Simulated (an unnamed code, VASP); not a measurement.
One calculation of SiO2, two programs

```
Si O
1.0
     4.15486    0.00000    0.00000
     0.00000    4.15486    0.00000
     0.00000    0.00000    2.66143
Si O
2 4
Cartesian
  2.0774 2.0774 1.3307
  0.0000 0.0000 0.0000
  2.8853 2.5373 -0.5800
  0.8079 3.3470 1.3307
  1.2696 1.2696 0.0000
  3.3470 0.8079 1.3307
```

Alike in both runs: task single point; functional LDA; k mesh 6 × 6 × 8; occupations gaussian, width 0.05 eV; no spin polarisation.

|  | VASP | unnamed code |
| --- | --- | --- |
| version | VASP 6.6.1 | unnamed code |
| potentials or method | VASP PAW LDA potentials, release 64 (Si, O), cutoff 600 eV | scalar-relativistic, plane waves, PAW |
| valence electrons in the cell | 32 | 32 |

The unnamed code gave:

| Property | Result |
| --- | --- |
| gap on the k mesh at the Fermi level (eV) | 4.51 |
| least direct gap on the mesh (eV) | 4.51 |
| rms of the force components (eV/Å) | 16.762 |

Q: What did VASP give for the same quantities?

A: gap on the k mesh at the Fermi level (eV): 4.49; least direct gap on the mesh (eV): 4.49; rms of the force components (eV/Å): 15.841.

The unnamed code warns that its potentials were made for another functional, while VASP's fit it. LDA's correlation is that of Perdew and Zunger in VASP and of Perdew and Wang (1992) in the unnamed code. Atom by atom the forces differ by 0.932 eV/Å (rms over components).

Cost of the runs:

|  | VASP | unnamed code |
| --- | --- | --- |
| wall time | not given | 17 s |
| run on | 1 core | 2 threads |
| processor | Intel Xeon 8259CL | Arm Neoverse N1 |
| launch command | `mpirun -np 1 vasp_std > vasp.out` | `dft run input.yaml --threads 2 --pin off --max-ram 4096MiB --backend cpu --events-out ev --progress --plain --runs-dir out` |

Each run was timed once on a host shared with other jobs, which can slow it. A time includes anything else that the run computed. The unnamed code was a development build.
